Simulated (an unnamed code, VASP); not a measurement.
# C in VASP and in the unnamed code

The input POSCAR:

```
C
1.0
    0.0000000000      1.7835000000      1.7835000000
    1.7835000000      0.0000000000      1.7835000000
    1.7835000000      1.7835000000      0.0000000000
C
2
Direct
    0.0000000000      0.0000000000      0.0000000000
    0.2500000000      0.2500000000      0.2500000000
```

Contents of INCAR.step1:

```
SYSTEM = C
PREC = Accurate
ENCUT = 600
EDIFF = 1E-5
ISMEAR = 0
SIGMA = 0.01
LREAL = .False.
LASPH = .True.
NELM = 80
ALGO = Normal
LWAVE = .True.
LCHARG = .False.
GGA = PE
NBANDS = 11
```

INCAR.step2

```
SYSTEM = C
PREC = Accurate
ENCUT = 600
EDIFF = 1E-6
ISMEAR = 0
SIGMA = 0.01
LREAL = .False.
LASPH = .True.
NELM = 80
ALGO = Normal
ISIF = 3
LWAVE = .False.
LCHARG = .False.
GGA = PE
LHFCALC = .True.
HFSCREEN = 0.2079
PRECFOCK = Normal
IBRION = 2
NSW = 80
EDIFFG = -0.002
ISTART = 1
```

KPOINTS

```
regular mesh
0
Gamma
  6 6 6
  0 0 0
```

Input for the unnamed code:

```yaml
crystal:
  lattice:
    - [0.0, 1.7835, 1.7835]
    - [1.7835, 0.0, 1.7835]
    - [1.7835, 1.7835, 0.0]
  atoms:
    - { symbol: C, position: [0.0, 0.0, 0.0] }
    - { symbol: C, position: [0.25, 0.25, 0.25] }
scf:
  occupations: { method: fixed }
output:
  forces: true
  stress: true
  eigenvalues: true
hamiltonian:
  xc: hse06
kpoints:
  mp_grid: { grid: [6, 6, 6] }
relax:
  f_tol: 0.002
  cell: { stress_tol: 0.02 }
```

Alike in both runs: task relaxation of cell and atoms; functional HSE06; k mesh 6 × 6 × 6; no spin polarisation.

|  | VASP | unnamed code |
| --- | --- | --- |
| version | VASP 6.6.1 | unnamed code |
| potentials or method | VASP PAW PBE potentials, release 64 (C) | scalar-relativistic, plane waves, PAW |
| plane-wave cutoff (eV) | 600 | 420 |
| occupations | gaussian, width 0.01 eV | fixed |
| valence electrons in the cell | 8 | 8 |

```csv
,VASP,unnamed code,unnamed code less VASP
"gap on the k mesh at the Fermi level, each at its own relaxed structure (eV)",5.36,5.37,+0.009
relaxed volume (Å³/atom),5.57,5.57,-0.003
relaxed length of the cell vector where the two differ most in proportion (Å),2.507,2.507,-0.0004
```

The k mesh is coarse, so the values compare programs but aren't converged.

Cost of the runs:

- unnamed code: 8 s of wall time on 8 threads of an Intel Xeon Platinum 8488C (Sapphire Rapids), started by `dft run input.yaml --threads 8 --pin off --max-ram 24576MiB --backend cpu --events-out ev --progress --plain --runs-dir out`.

Each time is that of a single run on a shared host, so it is rough. The unnamed code's time covers its whole relaxation, of 7 steps. The unnamed code was a development build. These times show the scale of the cost.
